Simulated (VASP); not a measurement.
Set up this calculation in VASP 6.6.1, as the native input.

| Item | Value |
| --- | --- |
| Task | single point |
| Functional | PBE |
| Potentials or basis | VASP PAW PBE potentials, release 64 (Zr_sv, Ga_d, S) |
| Cutoff | 520 eV |
| k mesh | 4 × 4 × 4 |
| Occupations | gaussian, width 0.1 eV |
| Spin | no spin polarisation |
| Dipole correction | no |
| Further INCAR settings | ALGO = Normal; EDIFF = 1e-06; NBANDS = 33 |

The structure of ZrGa2S2 lies in POSCAR:

```
ZrGa2S2
1.0
    4.5561876046      0.0000000000      0.0000000000
    0.0000000000      4.5561876046      0.0000000000
    0.0000000000      0.0000000000      5.4191591784
Zr Ga S
1 2 2
Direct
    0.5000000000      0.5000000000      0.5511782505
    0.5000000000      0.0000000000      0.9171383037
    0.0000000000      0.5000000000      0.9171383037
    0.5000000000      0.0000000000      0.3510454161
    0.0000000000      0.5000000000      0.3510454161
```

The cell was generated, and may not be a known phase.

The input as run:

INCAR

```
PREC = Accurate
ENCUT = 520
EDIFF = 1E-6
ISMEAR = 0
SIGMA = 0.1
LREAL = F
LASPH = T
NELM = 60
ALGO = Normal
ISIF = 2
LWAVE = F
LCHARG = F
GGA = PE
NBANDS = 33
```

KPOINTS

```
Automatic mesh
0
Gamma
  4 4 4
```

Potentials or basis: VASP PAW PBE potentials, release 64 (Zr_sv, Ga_d, S).

Run with:

```console
$ cat potpaw_PBE.64/Zr_sv/POTCAR potpaw_PBE.64/Ga_d/POTCAR potpaw_PBE.64/S/POTCAR > POTCAR
$ mpirun -np 1 vasp_std > vasp.out
```

Results of the run:

```
Pressure               : -0.1 GPa
Largest force          : 0.018 eV/Å
Band gap on the k mesh : zero (bands 25 and 26 overlap by 1.38 eV)
```

Run time: 42 s on 1 thread of AMD EPYC 9R45 96-Core Processor (Zen 5) (shared host), peak memory 0.21 GiB.
